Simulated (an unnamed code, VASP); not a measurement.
# One calculation of Be2S3, two programs

```
CELL_PARAMETERS angstrom
6.58090 0.00000 0.00000
0.00000 3.51292 0.00000
-0.16220 0.00000 6.97250
ATOMIC_POSITIONS crystal
Be 0.81183 0.46022 0.97819
Be 0.81183 0.53978 0.47819
Be 0.18877 0.03485 0.74783
Be 0.18877 0.96515 0.24783
S 0.64591 0.37599 0.72289
S 0.64591 0.62401 0.22289
S 0.35299 0.53210 0.80593
S 0.35299 0.46790 0.30593
S 0.00060 0.96597 0.99559
S 0.00060 0.03403 0.49559
```

Change from the starting cell: the structure that the rattled cell fell into.

Alike in both runs: task relaxation of cell and atoms; functional PBE; k mesh 4 × 8 × 4; occupations gaussian, width 0.02 eV; no spin polarisation.

|  | VASP | unnamed code |
| --- | --- | --- |
| version | VASP 6.6.1 | unnamed code |
| potentials or method | VASP PAW PBE potentials, release 64 (Be, S) | scalar-relativistic, plane waves, PAW |
| plane-wave cutoff (eV) | 600 | 420 |
| valence electrons in the cell | 44 | 44 |

|  | VASP | unnamed code | unnamed code less VASP |
| --- | --- | --- | --- |
| gap on the k mesh at the Fermi level, each at its own relaxed structure (eV) | 1.34 | 1.31 | -0.037 |
| relaxed volume (Å³/atom) | 16.10 | 16.10 | +0.002 |
| relaxed length of the cell vector where the two differ most in proportion (Å) | 6.576 | 6.581 | +0.0050 |

How long it took:

|  | VASP | unnamed code |
| --- | --- | --- |
| wall time | not given | 43 s |
| run on | 1 core | 1 thread |
| processor | Intel Xeon 6975P-C (Granite Rapids) | Intel Xeon Platinum 8488C (Sapphire Rapids) |
| launch command | `mpirun -np 1 vasp_std > vasp.out` | `dft run input.yaml --threads 1 --pin off --max-ram 2560MiB --backend cpu --events-out ev --progress --plain --runs-dir out` |

Each run was timed once on a shared host, so it is rough. The unnamed code's time covers its whole relaxation, of 3 steps. The unnamed code was a development build.
